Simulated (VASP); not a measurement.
# C (P1) in VASP: single point with PBE+D3(BJ)

Aim: the single point of C with PBE+D3(BJ).

Program: VASP 6.6.1. These are calculated values, not measurements. Logs are shortened: lines on timing, memory, paths and dates and some standing lists are left out, and cuts for length are marked.

### 1 The cell of the first run

The typed cell holds 4 atoms: a = 2.465 Å, b = 3.615 Å, c = 4.270 Å, α = 72.82°, β = 89.97°, γ = 80.18°.

### 2 Single point, PBE+D3(BJ) (atoms displaced along several vibrational modes)

File INCAR:

```
SYSTEM = C
PREC = Accurate
ENCUT = 520
EDIFF = 1E-6
ISMEAR = 0
SIGMA = 0.03
LREAL = .False.
LASPH = .True.
NELM = 80
ALGO = Normal
ISIF = 2
LWAVE = .False.
LCHARG = .True.
GGA = PE
IVDW = 12
LELF = .True.
LVHAR = .True.
NBANDS = 16
```

File KPOINTS:

```
regular mesh
0
Gamma
  14 10 8
  0 0 0
```

File POSCAR:

```
C
1.0
   -1.2327815062      2.1341012746      0.0000000000
   -1.2327815062      0.0000000000     -3.3978816559
   -3.6983445185     -2.1341012746      0.0000000000
C
4
Direct
    0.2370757619      0.0523854514      0.9036037539
    0.7630140379     -0.0523854514      0.4296996461
    0.2494942485      0.0017657976      0.5829325559
    0.7504159517     -0.0017657976      0.0837640441
```

Potentials or basis: VASP PAW PBE potentials, release 64 (C).

Command:

```sh
$ cat potpaw_PBE.64/C/POTCAR > POTCAR
$ mpirun -np 1 vasp_std > vasp.out
```

OUTCAR:

```text
SYSTEM = C
   PREC = Accurate
   ENCUT = 520
   EDIFF = 1E-6
   ISMEAR = 0
   LREAL = .False.
   LASPH = .True.
   NELM = 80
   ISIF = 2
   GGA = PE
   IVDW = 12
 IVDW          = 12

 ion  position               nearest neighbor table
   1  0.237  0.052  0.904-   3 1.43   4 1.43   4 1.43
   2  0.763  0.948  0.430-   4 1.43   3 1.43   3 1.44
   3  0.249  0.002  0.583-   1 1.43   2 1.43   2 1.44
   4  0.750  0.998  0.084-   2 1.43   1 1.43   1 1.43

  LATTYP: Found a triclinic cell.
 ALAT       =     3.6146023280
 B/A-ratio  =     1.1812948338
 C/A-ratio  =     0.6818389724
 COS(alpha) =     0.0004620578
 COS(beta)  =     0.1705961997
 COS(gamma) =     0.2954024707

  Lattice vectors:

 A1 = (  -1.2327815062,   0.0000000000,  -3.3978816559)
 A2 = (  -3.6983445185,  -2.1341012746,   0.0000000000)
 A3 = (  -1.2327815062,   2.1341012746,   0.0000000000)

Analysis of symmetry for initial positions (statically):
=====================================================================
 Subroutine PRICEL returns:
 Original cell was already a primitive cell.

 Routine SETGRP: Setting up the symmetry group for a
 triclinic supercell.

 Subroutine GETGRP returns: Found  1 space group operations
 (whereof  1 operations were pure point group operations)
 out of a pool of  2 trial point group operations.

The static configuration has the point symmetry C_1 .

Analysis of symmetry for dynamics (positions and initial velocities):
=====================================================================
 Subroutine PRICEL returns:
 Original cell was already a primitive cell.

 Routine SETGRP: Setting up the symmetry group for a
 triclinic supercell.

 Subroutine GETGRP returns: Found  1 space group operations
 (whereof  1 operations were pure point group operations)
 out of a pool of  2 trial point group operations.

The dynamic configuration has the point symmetry C_1 .

 Subroutine INISYM returns: Found  1 space group operations
 (whereof  1 operations are pure point group operations),
 and found     1 'primitive' translations

----------------------------------------------------------------------------------------

                                     Primitive cell

  volume of cell :      35.7577

  direct lattice vectors                    reciprocal lattice vectors
    -1.232781506  2.134101275  0.000000000    -0.202793438  0.351435993  0.073575252
    -1.232781506  0.000000000 -3.397881656     0.000000000  0.000000000 -0.294301009
    -3.698344518 -2.134101275  0.000000000    -0.202793438 -0.117145331  0.073575252

  length of vectors
     2.464576737  3.614602328  4.269911056     0.412366043  0.294301009  0.245482229

  position of ions in fractional coordinates (direct lattice)
     0.237075762  0.052385451  0.903603754
     0.763014038  0.947614549  0.429699646
     0.249494248  0.001765798  0.582932556
     0.750415952  0.998234202  0.083764044

  ion indices of the primitive-cell ions
   primitive index   ion index
                 1           1
                 2           2
                 3           3
                 4           4

----------------------------------------------------------------------------------------

 KPOINTS: regular mesh

Automatic generation of k-mesh.
 Grid dimensions read from file:
 generate k-points for:   14   10    8

 Generating k-lattice:

  Cartesian coordinates                     Fractional coordinates (reciprocal lattice)
    -0.014485246  0.025102571  0.005255375     0.071428571  0.000000000  0.000000000
     0.000000000  0.000000000 -0.029430101     0.000000000  0.100000000  0.000000000
    -0.025349180 -0.014643166  0.009196907     0.000000000  0.000000000  0.125000000

  Length of vectors
     0.029454717  0.029430101  0.030685279

  Shift w.r.t. Gamma in fractional coordinates (k-lattice)
     0.000000000  0.000000000  0.000000000

 Subroutine IBZKPT returns following result:
 ===========================================

 Found    564 irreducible k-points:

 Following reciprocal coordinates:
            Coordinates               Weight
  0.000000  0.000000  0.000000      1.000000
  0.071429 -0.000000  0.000000      2.000000
  0.142857 -0.000000  0.000000      2.000000
  0.214286 -0.000000 -0.000000      2.000000
  0.285714 -0.000000 -0.000000      2.000000
  0.357143 -0.000000 -0.000000      2.000000
[... 16 lines left out ...]
  0.000000  0.200000  0.000000      2.000000
  0.071429  0.200000  0.000000      2.000000
 [... further k-points ...]
   k-points           NKPTS =    564   k-points in BZ     NKDIM =    564   number of bands    NBANDS=     16
   number of dos      NEDOS =    301   number of ions     NIONS =      4
   total plane-waves  NPLWV =  16128
   dimension x,y,z NGX =    18 NGY =   28 NGZ =   32
   dimension x,y,z NGXF=    36 NGYF=   56 NGZF=   64
   ions per type =               4
   NGX,Y,Z   is equivalent  to a cutoff of  12.14, 12.88, 12.46 a.u.
   NGXF,Y,Z  is equivalent  to a cutoff of  24.28, 25.76, 24.92 a.u.
 SYSTEM =  C
   PREC   = accura    normal or accurate (medium, high low for compatibility)
   ISTART =      0    job   : 0-new  1-cont  2-samecut
   ICHARG =      2    charge: 1-file 2-atom 10-const
   ISPIN  =      1    spin polarized calculation?
   LNONCOLLINEAR =      F non collinear calculations
   LSORBIT =      F    spin-orbit coupling
   LASPH  =      T    aspherical Exc in radial PAW
   ENCUT  =  520.0 eV  38.22 Ry    6.18 a.u.   4.58  6.72  7.94*2*pi/ulx,y,z
   NELM   =     80;   NELMIN=  2; NELMDL= -5     # of ELM steps
   EDIFF  = 0.1E-05   stopping-criterion for ELM
   LREAL  =      F    real-space projection
   EDIFFG = 0.1E-04   stopping-criterion for IOM
   NSW    =      0    number of steps for IOM
   IBRION =     -1    ionic relax: 0-MD 1-quasi-New 2-CG
   NFREE  =      0    steps in history (QN), initial steepest desc. (CG)
   ISIF   =      2    stress and relaxation
   ISYM   =      2    0-nonsym 1-usesym 2-fastsym
   POTIM  = 0.5000    time-step for ionic-motion
   TEBEG  =    0.0;   TEEND  =   0.0 temperature during run
   PSTRESS=    0.0 pullay stress
   NELECT =      16.0000    total number of electrons
   NUPDOWN=      -1.0000    fix difference up-down
   EMIN   =  10.00;   EMAX   =-10.00  energy-range for DOS
   EFERMI =   0.00;   METHOD = LEGACY
   ISMEAR =     0;   SIGMA  =   0.03  broadening in eV -4-tet -1-fermi 0-gaus
   EFERMI_NEDOS =   21; number of points for ismear=-14 and -15
   IALGO  =     38    algorithm
   IMIX   =      4    mixing-type and parameters
     AMIX     =   0.40;   BMIX     =  1.00
     AMIX_MAG =   1.60;   BMIX_MAG =  1.00
  volume/ion in A,a.u.               =       8.94        60.33
  Fermi-wavevector in a.u.,A,eV,Ry     =   1.252156  2.366231 21.332495  1.567894
  Thomas-Fermi vector in A             =   2.386069
   LORBIT       =      0    0 simple, 1 ext, 2 COOP (PROOUT), +10 PAW based schemes
   GGA     = PE    functional components
   LHFCALC =     F    Hartree Fock is set to
   AEXX    =    0.0000 exact exchange contribution
   IVDW    =    12    specifies the selected vdW correction
   LEPSILON=     F    determine dielectric tensor
   LRPA    =     F    only Hartree local field effects (RPA)
 non-spin polarized calculation
 Gauss-broadening in eV      SIGMA  =   0.03
  energy-cutoff  :      520.00
  volume of cell :       35.76
 maximum number of plane-waves:       981
   NGX =  9   NGY = 13   NGZ = 15

 number of electron      16.0000000 magnetization

 Free energy of the ion-electron system (eV)
  ---------------------------------------------------
  ext. energy  EPLUGINS =         0.00000000
  ---------------------------------------------------
  free energy    TOTEN  =       -36.40706795 eV

  energy without entropy =      -36.40706795  energy(sigma->0) =      -36.40706795

 E-fermi :   4.6216     XC(G=0): -10.2819

 val. band max:        4.4427714383   @ k =  -0.3571   0.3000   0.0000
 cond. band min:       4.7916062785   @ k =   0.3571   0.1000  -0.0000
 fundamental gap:      0.3488348402
 Fermi energy:         4.6215583533

 k-point     1 :       0.0000    0.0000    0.0000
  band No.  band energies     occupation
      1     -14.9664      2.00000
      2      -9.5995      2.00000
      3      -8.4979      2.00000
      4      -1.8595      2.00000
      5      -1.5258      2.00000
      6       0.9543      2.00000
[... 8 lines left out ...]
     15      16.9582      0.00000
     16      18.0038      0.00000

 k-point     2 :       0.0714   -0.0000    0.0000
  band No.  band energies     occupation
      1     -14.8737      2.00000
      2      -9.5210      2.00000
      3      -8.4220      2.00000
      4      -1.9427      2.00000
      5      -1.7536      2.00000
      6       0.8682      2.00000
[... 8 lines left out ...]
     15      17.0776      0.00000
     16      17.8271      0.00000

 k-point     3 :       0.1429   -0.0000    0.0000
  band No.  band energies     occupation
      1     -14.5963      2.00000
      2      -9.2856      2.00000
      3      -8.2028      2.00000
      4      -2.9734      2.00000
      5      -1.4770      2.00000
      6       0.4757      2.00000
[... 8 lines left out ...]
     15      17.0082      0.00000
     16      17.8722      0.00000

 k-point     4 :       0.2143   -0.0000   -0.0000
  band No.  band energies     occupation
      1     -14.1359      2.00000
      2      -8.8940      2.00000
      3      -7.8819      2.00000
      4      -4.2896      2.00000
      5      -1.0107      2.00000
      6      -0.7612      2.00000
[... 8 lines left out ...]
     15      16.6596      0.00000
     16      18.7194      0.00000
[... 324 lines left out ...]
 k-point    22 :      -0.0714    0.1000    0.0000
  band No.  band energies     occupation
      1     -14.8389      2.00000
      2      -9.5269      2.00000
      3      -8.4193      2.00000
      4      -2.0830      2.00000
      5      -1.9338      2.00000
      6       0.8544      2.00000
[... 8 lines left out ...]
     15      17.0914      0.00000
     16      17.6357      0.00000

 k-point    23 :       0.0000    0.2000    0.0000
  band No.  band energies     occupation
      1     -14.8706      2.00000
      2      -9.6139      2.00000
      3      -8.4919      2.00000
      4      -2.6412      2.00000
      5      -1.5256      2.00000
      6       0.9208      2.00000
[... 8 lines left out ...]
     15      16.9647      0.00000
     16      17.5554      0.00000

 k-point    24 :       0.0714    0.2000    0.0000
  band No.  band energies     occupation
      1     -14.7940      2.00000
      2      -9.5334      2.00000
      3      -8.4150      2.00000
      4      -2.4317      2.00000
      5      -1.9040      2.00000
      6       0.8411      2.00000
[... 8 lines left out ...]
     15      17.1051      0.00000
     16      17.4735      0.00000

 [... further k-points ...]

------------------------ aborting loop because EDIFF is reached ----------------------------------------

 Edisp (eV)   -0.61988

 E8    (eV) :    -0.1755

  FORCE on cell =-STRESS in cart. coord.  units (eV):
  Direction    XX          YY          ZZ          XY          YZ          ZX
  --------------------------------------------------------------------------------------
  -------------------------------------------------------------------------------------
  Total      -0.97073    -0.57934    -0.77100    -0.39239    -0.01613    -0.06649
  in kB     -43.49516   -25.95813   -34.54585   -17.58173    -0.72276    -2.97906
  external pressure =      -34.67 kB  Pullay stress =        0.00 kB

 VOLUME and BASIS-vectors are now :
 -----------------------------------------------------------------------------
  energy-cutoff  :      520.00
  volume of cell :       35.76
      direct lattice vectors                 reciprocal lattice vectors
    -1.232781506  2.134101275  0.000000000    -0.202793438  0.351435993  0.073575252
    -1.232781506  0.000000000 -3.397881656     0.000000000  0.000000000 -0.294301009
    -3.698344518 -2.134101275  0.000000000    -0.202793438 -0.117145331  0.073575252

 POSITION                                       TOTAL-FORCE (eV/Angst)
 -----------------------------------------------------------------------------------
     -3.69868     -1.42244     -0.17800        -0.108666     -0.078667      2.412141
     -3.69801      0.71133     -3.21988        -0.122133     -0.080160     -2.412283
     -2.46563     -0.71159     -0.00600         0.113561      0.081365      0.816820
     -2.46549      1.42270     -3.39188         0.117238      0.077462     -0.816678
 -----------------------------------------------------------------------------------
    total drift:                               -0.000097     -0.000160     -0.000028

  FREE ENERGIE OF THE ION-ELECTRON SYSTEM (eV)
  ---------------------------------------------------
  free  energy   TOTEN  =       -37.0269471506 eV

  energy  without entropy=      -37.0269471506  energy(sigma->0) =      -37.02694715
```

Wall time 5.6 min (1 thread of Intel Xeon 8259CL, shared host); peak memory 0.3 GiB.

Results:

```yaml
Free_energy: -37.0269 eV
Pressure: -3.5 GPa
Largest_force: 2.417 eV/Å
Dispersion_energy_per_atom: -0.155 eV
```

Forces on the atoms (eV/Å):
```
C   -0.109 -0.079  2.412
C   -0.122 -0.080 -2.412
C    0.114  0.081  0.817
C    0.117  0.077 -0.817
```

Caveat: the cell differs from its parent crystal (atoms displaced along several vibrational modes); the cell stands under tension; forces of over 1 eV/Å act on the atoms, so gaps and moduli don't describe the material at rest.
